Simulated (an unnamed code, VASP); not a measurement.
TiPt3: VASP beside the unnamed code

Contents of INCAR:

```
SYSTEM = TiPt3
ALGO     = Fast           ! electronic algorithm
EDIFF    = 1E-6           ! SCF threshold, eV
ENCUT    = 520            ! plane-wave cutoff, eV
GGA      = PE             ! functional
ISIF     = 2              ! what is computed and relaxed
ISMEAR   = -1             ! smearing method
LASPH    = .True.         ! aspherical terms in the spheres
LCHARG   = .False.        ! write CHGCAR
LREAL    = .False.        ! projectors in reciprocal space
LWAVE    = .False.        ! write WAVECAR
NBANDS   = 29             ! bands
NELM     = 60             ! most SCF steps
PREC     = Accurate       ! precision mode
SIGMA    = 0.05           ! smearing width, eV
```

The input KPOINTS:

```
k-points
0
Gamma
  7 7 7
  0 0 0
```

POSCAR

```
TiPt3
1.0
    3.8970000000      0.0000000000      0.0000000000
    0.0000000000      3.8970000000      0.0000000000
    0.0000000000      0.0000000000      3.8970000000
Pt Ti
3 1
Direct
    0.5000000000      0.5000000000      0.0000000000
    0.5000000000      0.0000000000      0.5000000000
    0.0000000000      0.5000000000      0.5000000000
    0.0000000000      0.0000000000      0.0000000000
```

The input input.yaml:

```yaml
crystal:
  lattice:
    - [3.897, 0.0, 0.0]
    - [0.0, 3.897, 0.0]
    - [0.0, 0.0, 3.897]
  atoms:
    - { symbol: Pt, position: [0.5, 0.5, 0.0] }
    - { symbol: Pt, position: [0.5, 0.0, 0.5] }
    - { symbol: Pt, position: [0.0, 0.5, 0.5] }
    - { symbol: Ti, position: [0.0, 0.0, 0.0] }
hamiltonian:
  xc: pbe
  pseudopotentials: { kind: paw }
kpoints:
  mp_grid: { grid: [7, 7, 7] }
scf:
  occupations: { method: fermi_dirac, width: 0.05 }
output:
  forces: true
  stress: true
  eigenvalues: true
  write_density: true
  write_potential: true
  elf: true
  volumetric_format: npy
```

Alike in both runs: task single point; functional PBE; k mesh 7 × 7 × 7; occupations fermi-dirac, width 0.05 eV; no spin polarisation.

|  | VASP | unnamed code |
| --- | --- | --- |
| version | VASP 6.6.1 | unnamed code |
| potentials or method | VASP PAW PBE potentials, release 64 (Pt, Ti_sv) | unnamed-code PAW |
| plane-wave cutoff (eV) | 520 | 420 |
| valence electrons in the cell | 42 | 66 |

```csv
,VASP,unnamed code,unnamed code less VASP
gap on the k mesh at the Fermi level (eV),none,none,-
pressure (GPa),9.7,10.1,+0.39
```

A gap of «none» marks a metal or a gap that the smearing closes. The functional is the same, so the differences come from potentials, cutoffs and numerics. VASP's potentials hold 42 valence electrons a cell and the unnamed code's 66, so a difference there can come from the potentials and not from the codes.

Spin-orbit coupling is off throughout.

Run times:

- unnamed code: 1.3 s of wall time on 2 threads of an AMD EPYC 7B13 (Zen 3), started by `dft run input.yaml --threads 2 --pin off --max-ram 5120MiB --backend cpu --events-out ev --progress --plain --runs-dir out`.

Each run was timed once on a host shared with other jobs, which can slow it. A run may also have computed things that aren't shown. The unnamed code was a development build.
